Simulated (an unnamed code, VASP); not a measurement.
## AlN: VASP beside the unnamed code

```
Al N
1.0
     3.12108    0.00000    0.00000
    -1.56054    2.70294    0.00000
     0.00000    0.00000   17.50000
Al N
2 2
Direct
  0.33333 0.66667 0.25714
  0.88889 0.11111 0.45714
  0.66667 0.33333 0.25714
  0.55556 0.44444 0.45714
```

Alike in both runs: task single point; functional PBE; dispersion D3(BJ); k mesh 9 × 9 × 1; occupations gaussian, width 0.05 eV; no spin polarisation.

```csv
,VASP,unnamed code
version,VASP 6.6.1,unnamed code
potentials or method,"VASP PAW PBE potentials, release 64 (Al, N), cutoff 520 eV","scalar-relativistic, plane waves, PAW"
valence electrons in the cell,16,16
```

```csv
,VASP,unnamed code,unnamed code less VASP
gap on the k mesh at the Fermi level (eV),2.30,2.29,-0.002
least direct gap on the mesh (eV),3.26,3.25,-0.004
rms of the force components (eV/Å),0.073,0.072,-0.0002
```

Time and hardware:

- unnamed code: 6.7 s of wall time on 1 thread of an Intel Xeon Platinum 8259CL (Skylake/Cascade Lake), started by `dft run input.yaml --threads 1 --pin off --max-ram 3072MiB --backend cpu --events-out ev --progress --plain --runs-dir out`.

Each time is that of a single run on a host shared with other jobs, which can slow it. A time includes anything else that the run computed. The unnamed code was a development build.
